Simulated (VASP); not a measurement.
# Ga4BAs3 (P6mm) in VASP: single point with PBE

Aim: the single point of Ga4BAs3 with PBE.

All numbers are computed with VASP 6.6.1; they aren't measurements. Logs are shortened: lines on timing, memory, paths and dates and some standing lists are left out, and cuts for length are marked.

### Step 1. The cell of the first run

It takes space group P6mm (No. 183, hexagonal). Conventional cell: a = 4.735 Å, b = 4.735 Å, c = 8.032 Å, α = 90.00°, β = 90.00°, γ = 120.00°. Within 3.6 Å of Ga (site symmetry 3m) lie 4 Ga at 2.68 to 2.73 Å and 4 As at 2.70 to 2.74 Å and 3 B at 3.58 Å. Ga (site symmetry 3m) has 1 As at 2.65 Å and 4 Ga at 2.68 to 2.73 Å and 3 B at 2.76 Å within 3.5 Å. Within 2.8 Å of B (site symmetry 6mm) lie 1 As at 2.10 Å and 6 Ga at 2.76 Å. As (site symmetry 3m) has 2 Ga at 2.65 to 2.70 Å and 3 As at 2.73 Å within 3.5 Å. Within 2.8 Å of As (site symmetry 6mm) lie 1 B at 2.10 Å and 6 Ga at 2.74 Å.

The cell was generated, and may not be a known phase.

### Step 2. Single point, PBE

File INCAR:

```
ALGO = Normal
EDIFF = 1E-6
ENCUT = 500
GGA = PE
GGA_COMPAT = False
ISIF = 2
ISMEAR = 0
LASPH = True
LCHARG = False
LREAL = False
LWAVE = False
NBANDS = 45
NELM = 120
PREC = Accurate
SIGMA = 0.2
```

File KPOINTS:

```
k-points
0
Gamma
  4 4 2
```

File POSCAR:

```
Ga4BAs3
1.0
    4.7347598413      0.0000000028      0.0000000000
   -2.3673799230      4.1004223020      0.0000000000
    0.0000000000      0.0000000000      8.0317191970
Ga B As
4 1 3
Direct
    0.3333333333      0.6666666667      0.1792922529
    0.6666666667      0.3333333333      0.1792922529
    0.3333333333      0.6666666667      0.5129403083
    0.6666666667      0.3333333333      0.5129403083
    0.0000000000      0.0000000000      0.4664887579
    0.3333333333      0.6666666667      0.8427117622
    0.6666666667      0.3333333333      0.8427117622
    0.0000000000      0.0000000000      0.2053968753
```

Potentials or basis: VASP PAW PBE potentials, release 64 (Ga_d, B, As).

Started as:

```
> cat potpaw_PBE.64/Ga_d/POTCAR potpaw_PBE.64/B/POTCAR potpaw_PBE.64/As/POTCAR > POTCAR
> mpirun -np 1 vasp_std > vasp.out
```

OUTCAR:

```text
EDIFF = 1E-6
   ENCUT = 500
   GGA = PE
   ISIF = 2
   ISMEAR = 0
   LASPH = True
   LREAL = False
   NELM = 120
   PREC = Accurate

 ion  position               nearest neighbor table
   1  0.333  0.667  0.179-   3 2.68   6 2.70   2 2.73   2 2.73   2 2.73   8 2.74   8 2.74   8 2.74

   2  0.667  0.333  0.179-   4 2.68   7 2.70   1 2.73   1 2.73   1 2.73   8 2.74   8 2.74   8 2.74

   3  0.333  0.667  0.513-   6 2.65   1 2.68   4 2.73   4 2.73   4 2.73
   4  0.667  0.333  0.513-   7 2.65   2 2.68   3 2.73   3 2.73   3 2.73
   5  0.000  0.000  0.466-   8 2.10
   6  0.333  0.667  0.843-   3 2.65   1 2.70   7 2.73   7 2.73   7 2.73
   7  0.667  0.333  0.843-   4 2.65   2 2.70   6 2.73   6 2.73   6 2.73
   8  0.000  0.000  0.205-   5 2.10   2 2.74   1 2.74   1 2.74   2 2.74   2 2.74   1 2.74

  LATTYP: Found a hexagonal cell.
 ALAT       =     4.7347598413
 C/A-ratio  =     1.6963308523

  Lattice vectors:

 A1 = (   4.7347598413,   0.0000000028,   0.0000000000)
 A2 = (  -2.3673799230,   4.1004223020,   0.0000000000)
 A3 = (   0.0000000000,   0.0000000000,   8.0317191970)

Analysis of symmetry for initial positions (statically):
=====================================================================
 Subroutine PRICEL returns:
 Original cell was already a primitive cell.

 Routine SETGRP: Setting up the symmetry group for a
 hexagonal supercell.

 Subroutine GETGRP returns: Found 12 space group operations
 (whereof 12 operations were pure point group operations)
 out of a pool of 24 trial point group operations.

The static configuration has the point symmetry C_6v.

Analysis of symmetry for dynamics (positions and initial velocities):
=====================================================================
 Subroutine PRICEL returns:
 Original cell was already a primitive cell.

 Routine SETGRP: Setting up the symmetry group for a
 hexagonal supercell.

 Subroutine GETGRP returns: Found 12 space group operations
 (whereof 12 operations were pure point group operations)
 out of a pool of 24 trial point group operations.

The dynamic configuration has the point symmetry C_6v.

 Subroutine INISYM returns: Found 12 space group operations
 (whereof 12 operations are pure point group operations),
 and found     1 'primitive' translations

[... 92 lines left out ...]
   NSW    =      0    number of steps for IOM
   IBRION =     -1    ionic relax: 0-MD 1-quasi-New 2-CG
   NFREE  =      0    steps in history (QN), initial steepest desc. (CG)
   ISIF   =      2    stress and relaxation
   ISYM   =      2    0-nonsym 1-usesym 2-fastsym
   POTIM  = 0.5000    time-step for ionic-motion
   TEBEG  =    0.0;   TEEND  =   0.0 temperature during run
   PSTRESS=    0.0 pullay stress
   NELECT =      70.0000    total number of electrons
   NUPDOWN=      -1.0000    fix difference up-down
   EMIN   =  10.00;   EMAX   =-10.00  energy-range for DOS
   EFERMI =   0.00;   METHOD = LEGACY
   ISMEAR =     0;   SIGMA  =   0.20  broadening in eV -4-tet -1-fermi 0-gaus
   EFERMI_NEDOS =   21; number of points for ismear=-14 and -15
   IALGO  =     38    algorithm
   IMIX   =      4    mixing-type and parameters
     AMIX     =   0.40;   BMIX     =  1.00
     AMIX_MAG =   1.60;   BMIX_MAG =  1.00
  volume/ion in A,a.u.               =      19.49       131.54
  Fermi-wavevector in a.u.,A,eV,Ry     =   1.253514  2.368798 21.378795  1.571297
  Thomas-Fermi vector in A             =   2.387363
   LORBIT       =      0    0 simple, 1 ext, 2 COOP (PROOUT), +10 PAW based schemes
   GGA     = PE    functional components
   LHFCALC =     F    Hartree Fock is set to
   AEXX    =    0.0000 exact exchange contribution
   IVDW    =     0    specifies the selected vdW correction
   LEPSILON=     F    determine dielectric tensor
   LRPA    =     F    only Hartree local field effects (RPA)
 non-spin polarized calculation
 Gauss-broadening in eV      SIGMA  =   0.20
  energy-cutoff  :      500.00
  volume of cell :      155.93
 maximum number of plane-waves:      4002
 NGX is ok and might be reduce to    36

 number of electron      70.0000033 magnetization

 Free energy of the ion-electron system (eV)
  ---------------------------------------------------
  ext. energy  EPLUGINS =         0.00000000
  ---------------------------------------------------
  free energy    TOTEN  =       -29.59922674 eV

  energy without entropy =      -29.54350186  energy(sigma->0) =      -29.57136430

 E-fermi :   4.5619     XC(G=0): -10.2509

 val. band max:        4.4948522434   @ k =   0.2500   0.0000   0.5000
 cond. band min:       4.5802053553   @ k =   0.2500   0.2500   0.0000
 fundamental gap:      0.0853531119
 Fermi energy:         4.5619123254

 k-point     1 :       0.0000    0.0000    0.0000
  band No.  band energies     occupation
      1     -10.3648      2.00000
      2     -10.1855      2.00000
      3     -10.1855      2.00000
      4     -10.1772      2.00000
      5     -10.1772      2.00000
      6     -10.1565      2.00000
[... 373 lines left out ...]
     44       9.9444      0.00000
     45      10.0412      0.00000

------------------------ aborting loop because EDIFF is reached ----------------------------------------

  FORCE on cell =-STRESS in cart. coord.  units (eV):
  Direction    XX          YY          ZZ          XY          YZ          ZX
  --------------------------------------------------------------------------------------
  -------------------------------------------------------------------------------------
  Total        0.1444065      0.1444065      0.4938186      0.0000000      0.0000000      0.0000000
  in kB        1.4837557      1.4837557      5.0739129      0.0000000      0.0000000      0.0000000
  external PRESSURE =       2.6804748 kB  Pullay stress =       0.0000000 kB

 VOLUME and BASIS-vectors are now :
 -----------------------------------------------------------------------------
  energy-cutoff  :      500.00
  volume of cell :      155.93
      direct lattice vectors                 reciprocal lattice vectors
     4.734759841  0.000000003  0.000000000     0.211203954  0.121938660  0.000000000
    -2.367379923  4.100422302  0.000000000    -0.000000000  0.243877319  0.000000000
     0.000000000  0.000000000  8.031719197     0.000000000  0.000000000  0.124506345

 POSITION                                       TOTAL-FORCE (eV/Angst)
 -----------------------------------------------------------------------------------
     -0.00000      2.73361      1.44003        -0.000000      0.000000     -0.025049
      2.36738      1.36681      1.44003         0.000000     -0.000000     -0.025049
     -0.00000      2.73361      4.11979         0.000000     -0.000000     -0.019523
      2.36738      1.36681      4.11979        -0.000000     -0.000000     -0.019523
      0.00000      0.00000      3.74671         0.000000      0.000000      0.056672
     -0.00000      2.73361      6.76842         0.000000      0.000000      0.052950
      2.36738      1.36681      6.76842         0.000000      0.000000      0.052950
      0.00000      0.00000      1.64969         0.000000      0.000000     -0.073428
 -----------------------------------------------------------------------------------
    total drift:                                0.000000      0.000000     -0.000126

  FREE ENERGIE OF THE ION-ELECTRON SYSTEM (eV)
  ---------------------------------------------------
  free  energy   TOTEN  =       -29.5992267427 eV

  energy  without entropy=      -29.5435018567  energy(sigma->0) =      -29.57136430
```

OSZICAR:

```text
N       E                     dE             d eps       ncg     rms          rms(c)
DAV:   1     0.600058715042E+03    0.60006E+03   -0.31106E+04   793   0.230E+03
DAV:   2     0.655337522106E+02   -0.53452E+03   -0.51663E+03   760   0.595E+02
DAV:   3    -0.249173620713E+02   -0.90451E+02   -0.87190E+02   851   0.169E+02
DAV:   4    -0.302277489753E+02   -0.53104E+01   -0.52307E+01   827   0.413E+01
DAV:   5    -0.303958130348E+02   -0.16806E+00   -0.16758E+00   867   0.736E+00    0.532E+00
DAV:   6    -0.296491424146E+02    0.74667E+00   -0.48195E+00   937   0.110E+01    0.287E+00
DAV:   7    -0.296074553344E+02    0.41687E-01   -0.74070E-01   809   0.688E+00    0.175E+00
DAV:   8    -0.296006865202E+02    0.67688E-02   -0.13243E-01  1057   0.468E+00    0.515E-01
DAV:   9    -0.295986142203E+02    0.20723E-02   -0.31558E-02   833   0.127E+00    0.137E-01
DAV:  10    -0.295989533305E+02   -0.33911E-03   -0.49968E-03   902   0.803E-01    0.695E-02
DAV:  11    -0.295991228240E+02   -0.16949E-03   -0.64206E-04   820   0.450E-01    0.360E-02
DAV:  12    -0.295991980585E+02   -0.75235E-04   -0.19407E-04   916   0.173E-01    0.133E-02
DAV:  13    -0.295992230395E+02   -0.24981E-04   -0.77799E-05   806   0.127E-01    0.548E-03
DAV:  14    -0.295992251766E+02   -0.21371E-05   -0.16069E-05   875   0.715E-02    0.222E-03
DAV:  15    -0.295992267024E+02   -0.15258E-05   -0.94928E-06   934   0.231E-02    0.120E-03
DAV:  16    -0.295992267427E+02   -0.40256E-07   -0.45825E-07   455   0.145E-02
   1 F= -.29599227E+02 E0= -.29571364E+02  d E =-.557249E-01
```

Wall time 67 s (1 thread of Intel Xeon 8481C, shared host); peak memory 0.27 GiB.

What came out:

```yaml
Free_energy: -29.5992 eV
Pressure: 0.3 GPa
Largest_force: 0.073 eV/Å
Band_gap_on_the_k_mesh: zero (bands 35 and 36 overlap by 0.44 eV)
```

Forces in eV/Å, atoms in the order of the input:
```
Ga   0.000  0.000 -0.025
Ga   0.000  0.000 -0.025
Ga   0.000  0.000 -0.020
Ga   0.000  0.000 -0.020
B    0.000  0.000  0.057
As   0.000  0.000  0.053
As   0.000  0.000  0.053
As   0.000  0.000 -0.073
```

Caveat: the k points lie up to 0.39 Å⁻¹ apart; semilocal functionals underestimate gaps, and a narrow one can read as zero.

The gap in the log of VASP goes by the Fermi energy; the results here count the filled bands.